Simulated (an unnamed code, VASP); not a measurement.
CS2 in VASP and in the unnamed code

The input INCAR:

```
PREC     = Accurate       # precision mode
ENCUT    = 520            # plane-wave cutoff, eV
EDIFF    = 1E-6           # SCF threshold, eV
ISMEAR   = -1             # smearing method
SIGMA    = 0.05           # smearing width, eV
LREAL    = F              # projectors in reciprocal space
LASPH    = T              # aspherical terms in the spheres
NELM     = 60             # most SCF steps
ALGO     = Normal         # electronic algorithm
ISIF     = 2              # what is computed and relaxed
LWAVE    = F              # write WAVECAR
LCHARG   = F              # write CHGCAR
GGA      = PE             # functional
NBANDS   = 25             # bands
```

File KPOINTS:

```
regular mesh
0
Gamma
  5 5 3
```

POSCAR

```
CS2
1.0
    3.5728722400     -2.9344277200      0.0000000000
    3.5728722400      2.9344277200      0.0000000000
    0.0000000000      0.0000000000      9.8512570000
S C
4 2
Direct
    0.1815210000      0.8184790000      0.8868670000
    0.3184790000      0.6815210000      0.3868670000
    0.6815210000      0.3184790000      0.6131330000
    0.8184790000      0.1815210000      0.1131330000
    0.5000000000      0.5000000000      0.5000000000
    0.0000000000      0.0000000000      0.0000000000
```

Contents of input.yaml:

```yaml
crystal:
  lattice:
    - [3.57287224, -2.93442772, 0.0]
    - [3.57287224, 2.93442772, 0.0]
    - [0.0, 0.0, 9.851257]
  atoms:
    - { symbol: S, position: [0.181521, 0.818479, 0.886867] }
    - { symbol: S, position: [0.318479, 0.681521, 0.386867] }
    - { symbol: S, position: [0.681521, 0.318479, 0.613133] }
    - { symbol: S, position: [0.818479, 0.181521, 0.113133] }
    - { symbol: C, position: [0.5, 0.5, 0.5] }
    - { symbol: C, position: [0.0, 0.0, 0.0] }
hamiltonian:
  xc: pbe
  pseudopotentials: { kind: paw }
kpoints:
  mp_grid: { grid: [5, 5, 3] }
scf:
  occupations: { method: fermi_dirac, width: 0.05 }
output:
  forces: true
  stress: true
  eigenvalues: true
```

Alike in both runs: task single point; functional PBE; k mesh 5 × 5 × 3; occupations fermi-dirac, width 0.05 eV; no spin polarisation.

|  | VASP | unnamed code |
| --- | --- | --- |
| version | VASP 6.6.1 | unnamed code |
| potentials or method | VASP PAW PBE potentials, release 64 (S, C) | unnamed-code PAW |
| plane-wave cutoff (eV) | 520 | 420 |
| valence electrons in the cell | 32 | 32 |

VASP gave:

* gap on the k mesh at the Fermi level (eV): 3.48
* least direct gap on the mesh (eV): 3.48
* pressure (GPa): 1.3
* traceless stress, the component that is largest in VASP (GPa): -1.28
* rms of the force components (eV/Å): 0.378

Estimate the unnamed code's values.

gap on the k mesh at the Fermi level (eV): 3.47; least direct gap on the mesh (eV): 3.47; pressure (GPa): 1.8; traceless stress, the component that is largest in VASP (GPa): -1.73; rms of the force components (eV/Å): 0.510.

Atom by atom the forces differ by 0.132 eV/Å (rms over components).

Noted on the unnamed code's run: odd divisions of the mesh miss points on the zone boundary, where band edges often lie, so the gap on the mesh can be too wide.

Time and hardware:

- unnamed code: 2.6 s of wall time on 2 threads of an Arm Neoverse V1, started by `dft run input.yaml --threads 2 --pin off --max-ram 5632MiB --backend cpu --events-out ev --progress --plain --runs-dir out`.

Each run was timed once on a host shared with other jobs, which can slow it. A time includes anything else that the run computed. The unnamed code was a development build. These times show the scale of the cost.
